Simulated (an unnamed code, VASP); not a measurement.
## AlN: VASP beside the unnamed code

```
N Al
1.0
     3.11369    0.00000    0.00000
    -1.55685    2.69654    0.00000
     0.00000    0.00000   28.04667
N Al
6 6
Direct
  0.33333 0.66667 0.26741
  0.66667 0.33333 0.35625
  0.33333 0.66667 0.44509
  0.66667 0.33333 0.53394
  0.33333 0.66667 0.62278
  0.66667 0.33333 0.71162
  0.66667 0.33333 0.28838
  0.33333 0.66667 0.37722
  0.66667 0.33333 0.46606
  0.33333 0.66667 0.55491
  0.66667 0.33333 0.64375
  0.33333 0.66667 0.73259
```

Alike in both runs: task single point; functional PBEsol; k mesh 9 × 9 × 1; occupations gaussian, width 0.05 eV; no spin polarisation.

```csv
,VASP,unnamed code
version,VASP 6.6.1,unnamed code
potentials or method,"VASP PAW PBE potentials, release 64 (N, Al)","scalar-relativistic, plane waves, PAW"
plane-wave cutoff (eV),640,420
valence electrons in the cell,48,48
```

```tsv
	VASP	unnamed code	unnamed code less VASP
gap on the k mesh at the Fermi level (eV)	none	none	-
rms of the force components (eV/Å)	0.567	0.569	+0.0013
```

VASP's potentials were made for PBE, not for PBEsol. A gap of «none» marks a metal or a gap that the smearing closes. With one functional, cell and mesh, what is left measures potentials, basis and numerics. The unnamed code's warnings: xc potential rough in thin density.

Time and hardware:

|  | VASP | unnamed code |
| --- | --- | --- |
| wall time | not given | 9.6 s |
| run on | 4 cores (one MPI rank each) | 1 thread |
| processor | Intel Xeon Platinum 8488C (Sapphire Rapids) | Intel Xeon 6975P-C (Granite Rapids) |
| launch command | `mpirun -np 4 vasp_std > vasp.out` | `dft run input.yaml --threads 1 --pin off --max-ram 2560MiB --backend cpu --events-out ev --progress --plain --runs-dir out` |

Each time is that of a single run on a shared host, so it is rough. A run may also have computed things that aren't shown. The unnamed code was a development build. These times show the scale of the cost.
